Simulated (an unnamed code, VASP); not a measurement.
One calculation of Re, two programs

```
Re
1.0
     2.67886    0.00000    0.00000
    -1.33943    2.31996    0.00000
     0.00000    0.00000    4.76705
Re
2
Cartesian
  0.0000 1.5466 1.1918
  1.3394 0.7733 3.5753
```

Alike in both runs: task single point; functional r2SCAN; k mesh 21 × 21 × 12; occupations gaussian, width 0.15 eV; no spin polarisation.

|  | VASP | unnamed code |
| --- | --- | --- |
| version | VASP 6.6.1 | unnamed code |
| potentials or method | VASP PAW PBE potentials, release 64 (Re) | scalar-relativistic, plane waves, PAW |
| plane-wave cutoff (eV) | 520 | 500 |
| valence electrons in the cell | 14 | 30 |

The unnamed code gave:

- gap on the k mesh at the Fermi level (eV): none
- pressure (GPa): 0.9
- traceless stress, the component that is largest in VASP (GPa): -30.67

What did VASP give for the same quantities?

gap on the k mesh at the Fermi level (eV): none; pressure (GPa): 0.9; traceless stress, the component that is largest in VASP (GPa): -30.36.

VASP's potentials were made for PBE, not for r2SCAN. A gap of «none» marks a metal or a gap that the smearing closes. VASP's potentials hold 14 valence electrons a cell and the unnamed code's 30, so a difference there can come from the potentials and not from the codes.

Spin-orbit coupling is off throughout.
